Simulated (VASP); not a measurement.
# Mo (Im-3m) in VASP: single point with PBE+D3(BJ)

Aim: the single point of Mo with PBE+D3(BJ).

All numbers are computed with VASP 6.6.1; they aren't measurements. Logs are shortened: lines on timing, memory, paths and dates and some standing lists are left out, and cuts for length are marked.

## (1) The cell of the first run

It takes space group Im-3m (No. 229, cubic). Conventional cell: a = 3.130 Å, b = 3.130 Å, c = 3.130 Å, α = 90.00°, β = 90.00°, γ = 90.00°. Mo (site symmetry m-3m) has 14 Mo at 2.71 to 3.13 Å within 3.6 Å.

## (2) Single point, PBE+D3(BJ)

Input file INCAR:

```
  PREC = Accurate
  ENCUT = 500
  EDIFF = 1E-6
  ISMEAR = 0
  SIGMA = 0.1
  LREAL = False
  LASPH = True
  NELM = 120
  ALGO = Normal
  ISIF = 2
  LWAVE = False
  LCHARG = True
  GGA = PE
  IVDW = 12
  LELF = True
  LVHAR = True
  NBANDS = 13
  GGA_COMPAT = False
```

Input file KPOINTS:

```
Automatic mesh
0
Gamma
  18 18 18
```

Input file POSCAR:

```
Mo
1.0
   -1.5651315748      1.5651315748      1.5651315748
    1.5651315748     -1.5651315748      1.5651315748
    1.5651315748      1.5651315748     -1.5651315748
Mo
1
Direct
    0.0000000000      0.0000000000      0.0000000000
```

Potentials or basis: VASP PAW PBE potentials, release 64 (Mo_sv).

Started as:

```
$ cat potpaw_PBE.64/Mo_sv/POTCAR > POTCAR
$ mpirun -np 1 vasp_std > vasp.out
```

OUTCAR:

```text
PREC = Accurate
   ENCUT = 500
   EDIFF = 1E-6
   ISMEAR = 0
   LREAL = False
   LASPH = True
   NELM = 120
   ISIF = 2
   GGA = PE
   IVDW = 12
 IVDW          = 12

 ion  position               nearest neighbor table
   1  0.000  0.000  0.000-

  LATTYP: Found a body centered cubic cell.
 ALAT       =     3.1302631496

  Lattice vectors:

 A1 = (  -1.5651315748,   1.5651315748,   1.5651315748)
 A2 = (   1.5651315748,  -1.5651315748,   1.5651315748)
 A3 = (   1.5651315748,   1.5651315748,  -1.5651315748)

Analysis of symmetry for initial positions (statically):
=====================================================================
 Subroutine PRICEL returns:
 Original cell was already a primitive cell.

 Routine SETGRP: Setting up the symmetry group for a
 body centered cubic supercell.

 Subroutine GETGRP returns: Found 48 space group operations
 (whereof 48 operations were pure point group operations)
 out of a pool of 48 trial point group operations.

The static configuration has the point symmetry O_h .

Analysis of symmetry for dynamics (positions and initial velocities):
=====================================================================
 Subroutine PRICEL returns:
 Original cell was already a primitive cell.

 Routine SETGRP: Setting up the symmetry group for a
 body centered cubic supercell.

 Subroutine GETGRP returns: Found 48 space group operations
 (whereof 48 operations were pure point group operations)
 out of a pool of 48 trial point group operations.

The dynamic configuration has the point symmetry O_h .

 Subroutine INISYM returns: Found 48 space group operations
 (whereof 48 operations are pure point group operations),
 and found     1 'primitive' translations

----------------------------------------------------------------------------------------

                                     Primitive cell

  volume of cell :      15.3360

  direct lattice vectors                    reciprocal lattice vectors
    -1.565131575  1.565131575  1.565131575     0.000000000  0.319461960  0.319461960
     1.565131575 -1.565131575  1.565131575     0.319461960  0.000000000  0.319461960
     1.565131575  1.565131575 -1.565131575     0.319461960  0.319461960  0.000000000

  length of vectors
     2.710887408  2.710887408  2.710887408     0.451787436  0.451787436  0.451787436

  position of ions in fractional coordinates (direct lattice)
     0.000000000  0.000000000  0.000000000

  ion indices of the primitive-cell ions
   primitive index   ion index
                 1           1

----------------------------------------------------------------------------------------

 KPOINTS: Automatic mesh

Automatic generation of k-mesh.
 Grid dimensions read from file:
 generate k-points for:   18   18   18

 Generating k-lattice:

  Cartesian coordinates                     Fractional coordinates (reciprocal lattice)
     0.000000000  0.017747887  0.017747887     0.055555556  0.000000000  0.000000000
     0.017747887  0.000000000  0.017747887     0.000000000  0.055555556  0.000000000
     0.017747887  0.017747887  0.000000000     0.000000000  0.000000000  0.055555556

  Length of vectors
     0.025099302  0.025099302  0.025099302

  Shift w.r.t. Gamma in fractional coordinates (k-lattice)
     0.000000000  0.000000000  0.000000000

 Subroutine IBZKPT returns following result:
 ===========================================

 Found    195 irreducible k-points:

 Following reciprocal coordinates:
            Coordinates               Weight
  0.000000  0.000000  0.000000      1.000000
  0.055556  0.000000  0.000000     12.000000
  0.111111  0.000000  0.000000     12.000000
  0.166667  0.000000  0.000000     12.000000
  0.222222  0.000000  0.000000     12.000000
  0.277778  0.000000  0.000000     12.000000
[... 16 lines left out ...]
  0.333333  0.111111  0.000000     48.000000
  0.388889  0.111111 -0.000000     48.000000
 [... further k-points ...]
   k-points           NKPTS =    195   k-points in BZ     NKDIM =    195   number of bands    NBANDS=     13
   number of dos      NEDOS =    301   number of ions     NIONS =      1
   total plane-waves  NPLWV =   8000
   dimension x,y,z NGX =    20 NGY =   20 NGZ =   20
   dimension x,y,z NGXF=    40 NGYF=   40 NGZF=   40
   ions per type =               1
   NGX,Y,Z   is equivalent  to a cutoff of  12.27, 12.27, 12.27 a.u.
   NGXF,Y,Z  is equivalent  to a cutoff of  24.53, 24.53, 24.53 a.u.
 SYSTEM =  unknown system
   PREC   = accura    normal or accurate (medium, high low for compatibility)
   ISTART =      0    job   : 0-new  1-cont  2-samecut
   ICHARG =      2    charge: 1-file 2-atom 10-const
   ISPIN  =      1    spin polarized calculation?
   LNONCOLLINEAR =      F non collinear calculations
   LSORBIT =      F    spin-orbit coupling
   LASPH  =      T    aspherical Exc in radial PAW
   ENCUT  =  500.0 eV  36.75 Ry    6.06 a.u.   4.94  4.94  4.94*2*pi/ulx,y,z
   NELM   =    120;   NELMIN=  2; NELMDL= -5     # of ELM steps
   EDIFF  = 0.1E-05   stopping-criterion for ELM
   LREAL  =      F    real-space projection
   EDIFFG = 0.1E-04   stopping-criterion for IOM
   NSW    =      0    number of steps for IOM
   IBRION =     -1    ionic relax: 0-MD 1-quasi-New 2-CG
   NFREE  =      0    steps in history (QN), initial steepest desc. (CG)
   ISIF   =      2    stress and relaxation
   ISYM   =      2    0-nonsym 1-usesym 2-fastsym
   POTIM  = 0.5000    time-step for ionic-motion
   TEBEG  =    0.0;   TEEND  =   0.0 temperature during run
   PSTRESS=    0.0 pullay stress
   NELECT =      14.0000    total number of electrons
   NUPDOWN=      -1.0000    fix difference up-down
   EMIN   =  10.00;   EMAX   =-10.00  energy-range for DOS
   EFERMI =   0.00;   METHOD = LEGACY
   ISMEAR =     0;   SIGMA  =   0.10  broadening in eV -4-tet -1-fermi 0-gaus
   EFERMI_NEDOS =   21; number of points for ismear=-14 and -15
   IALGO  =     38    algorithm
   IMIX   =      4    mixing-type and parameters
     AMIX     =   0.40;   BMIX     =  1.00
     AMIX_MAG =   1.60;   BMIX_MAG =  1.00
  volume/ion in A,a.u.               =      15.34       103.49
  Fermi-wavevector in a.u.,A,eV,Ry     =   1.588108  3.001089 34.315071  2.522087
  Thomas-Fermi vector in A             =   2.687162
   LORBIT       =      0    0 simple, 1 ext, 2 COOP (PROOUT), +10 PAW based schemes
   GGA     = PE    functional components
   LHFCALC =     F    Hartree Fock is set to
   AEXX    =    0.0000 exact exchange contribution
   IVDW    =    12    specifies the selected vdW correction
   LEPSILON=     F    determine dielectric tensor
   LRPA    =     F    only Hartree local field effects (RPA)
 non-spin polarized calculation
 Gauss-broadening in eV      SIGMA  =   0.10
  energy-cutoff  :      500.00
  volume of cell :       15.34
 maximum number of plane-waves:       402
   NGX =  9   NGY =  9   NGZ =  9

 number of electron      13.9999998 magnetization

 Free energy of the ion-electron system (eV)
  ---------------------------------------------------
  ext. energy  EPLUGINS =         0.00000000
  ---------------------------------------------------
  free energy    TOTEN  =       -10.92241094 eV

  energy without entropy =      -10.92010216  energy(sigma->0) =      -10.92125655

 E-fermi :  12.9285     XC(G=0): -13.4987

 val. band max:       12.9227769450   @ k =  -0.3889   0.4444   0.2778
 cond. band min:      12.9430999846   @ k =   0.3889   0.1111  -0.0000
 fundamental gap:      0.0203230396
 Fermi energy:        12.9284627247

 k-point     1 :       0.0000    0.0000    0.0000
  band No.  band energies     occupation
      1     -48.3809      2.00000
      2     -21.6016      2.00000
      3     -21.6016      2.00000
      4     -21.6016      2.00000
      5       5.6058      2.00000
      6      11.5020      2.00000
      7      11.5020      2.00000
      8      11.5020      2.00000
      9      14.5995      0.00000
     10      14.5995      0.00000
     11      27.7638      0.00000
     12      27.7638      0.00000
     13      27.7638      0.00000

 k-point     2 :       0.0556    0.0000    0.0000
  band No.  band energies     occupation
      1     -48.3724      2.00000
      2     -21.6498      2.00000
      3     -21.6164      2.00000
      4     -21.6020      2.00000
      5       5.7461      2.00000
      6      11.4220      2.00000
      7      11.4892      2.00000
      8      11.6337      2.00000
      9      14.4789      0.00000
     10      14.6012      0.00000
     11      27.8716      0.00000
     12      28.0002      0.00000
     13      28.0501      0.00000

 k-point     3 :       0.1111    0.0000    0.0000
  band No.  band energies     occupation
      1     -48.3481      2.00000
      2     -21.7872      2.00000
      3     -21.6588      2.00000
      4     -21.6031      2.00000
      5       6.1457      2.00000
      6      11.1998      2.00000
      7      11.4329      2.00000
      8      12.0232      2.00000
      9      14.2141      0.00000
     10      14.6118      0.00000
     11      28.1315      0.00000
     12      28.6893      0.00000
     13      28.7655      0.00000

 k-point     4 :       0.1667    0.0000    0.0000
  band No.  band energies     occupation
      1     -48.3107      2.00000
      2     -21.9941      2.00000
      3     -21.7232      2.00000
      4     -21.6048      2.00000
      5       6.7319      2.00000
      6      10.8805      2.00000
      7      11.3165      2.00000
      8      12.6541      1.99990
      9      14.0090      0.00000
     10      14.6447      0.00000
     11      28.3247      0.00000
     12      29.4901      0.00000
     13      29.7782      0.00000

 k-point     5 :       0.2222    0.0000    0.0000
  band No.  band energies     occupation
      1     -48.2644      2.00000
      2     -22.2420      2.00000
      3     -21.8012      2.00000
      4     -21.6069      2.00000
      5       7.3484      2.00000
      6      10.5182      2.00000
      7      11.2462      2.00000
      8      13.4966      0.00000
      9      13.9949      0.00000
     10      14.7137      0.00000
     11      28.1082      0.00000
     12      29.6017      0.00000
     13      31.1980      0.00000
[... 257 lines left out ...]
 k-point    22 :       0.2778    0.1111    0.0000
  band No.  band energies     occupation
      1     -48.1551      2.00000
      2     -22.7330      2.00000
      3     -21.9913      2.00000
      4     -21.6735      2.00000
      5       8.1787      2.00000
      6       9.9152      2.00000
      7      11.5289      2.00000
      8      14.1010      0.00000
      9      15.2439      0.00000
     10      16.3964      0.00000
     11      26.7110      0.00000
     12      27.7317      0.00000
     13      32.3837      0.00000

 k-point    23 :       0.3333    0.1111    0.0000
  band No.  band energies     occupation
      1     -48.1188      2.00000
      2     -22.8931      2.00000
      3     -22.0667      2.00000
      4     -21.6771      2.00000
      5       8.0347      2.00000
      6       9.7036      2.00000
      7      12.3010      2.00000
      8      14.3820      0.00000
      9      15.4208      0.00000
     10      17.5417      0.00000
     11      25.7624      0.00000
     12      26.5376      0.00000
     13      31.1049      0.00000

 k-point    24 :       0.3889    0.1111   -0.0000
  band No.  band energies     occupation
      1     -48.0949      2.00000
      2     -22.9962      2.00000
      3     -22.1159      2.00000
      4     -21.6792      2.00000
      5       7.8884      2.00000
      6       9.5737      2.00000
      7      12.9431      0.83601
      8      14.5078      0.00000
      9      15.6830      0.00000
     10      18.4396      0.00000
     11      24.8784      0.00000
     12      25.7873      0.00000
     13      30.1692      0.00000

 [... further k-points ...]

------------------------ aborting loop because EDIFF is reached ----------------------------------------

 Edisp (eV)   -0.72824

 E8    (eV) :    -0.3433

  FORCE on cell =-STRESS in cart. coord.  units (eV):
  Direction    XX          YY          ZZ          XY          YZ          ZX
  --------------------------------------------------------------------------------------
  -------------------------------------------------------------------------------------
  Total       0.05722     0.05722     0.05722    -0.00000    -0.00000     0.00000
  in kB       5.97830     5.97830     5.97830    -0.00000    -0.00000     0.00000
  external pressure =        5.98 kB  Pullay stress =        0.00 kB

 VOLUME and BASIS-vectors are now :
 -----------------------------------------------------------------------------
  energy-cutoff  :      500.00
  volume of cell :       15.34
      direct lattice vectors                 reciprocal lattice vectors
    -1.565131575  1.565131575  1.565131575     0.000000000  0.319461960  0.319461960
     1.565131575 -1.565131575  1.565131575     0.319461960  0.000000000  0.319461960
     1.565131575  1.565131575 -1.565131575     0.319461960  0.319461960  0.000000000

 POSITION                                       TOTAL-FORCE (eV/Angst)
 -----------------------------------------------------------------------------------
      0.00000      0.00000      0.00000         0.000000     -0.000000      0.000000
 -----------------------------------------------------------------------------------
    total drift:                                0.000000      0.000000      0.000000

  FREE ENERGIE OF THE ION-ELECTRON SYSTEM (eV)
  ---------------------------------------------------
  free  energy   TOTEN  =       -11.6506474002 eV

  energy  without entropy=      -11.6483386265  energy(sigma->0) =      -11.64949301
```

Wall time 25 s (1 thread of Intel Xeon 8481C, shared host); peak memory 0.16 GiB.

What came out:

| Property | Result |
| --- | --- |
| Free energy | -11.6506 eV |
| Pressure | 0.6 GPa |
| Band gap on the k mesh | zero (bands 7 and 8 overlap by 5.49 eV) |
| Dispersion energy per atom | -0.728 eV |

Levels at points of the mesh, in eV from the Fermi level:
```tsv
k point	band 4	band 5	band 6	band 7	band 8	band 9	band 10	band 11
(0.00, 0.00, 0.00)	-34.53	-7.32	-1.43	-1.43	-1.43	1.67	1.67	14.84
(0.50, 0.00, 0.00)	-34.54	-5.47	-3.52	1.68	1.71	2.36	4.85	11.92
(0.50, 0.50, 0.50)	-35.55	-5.61	-5.61	4.07	4.07	4.07	9.19	9.19
```

The gap in the log of VASP goes by the Fermi energy; the results here count the filled bands.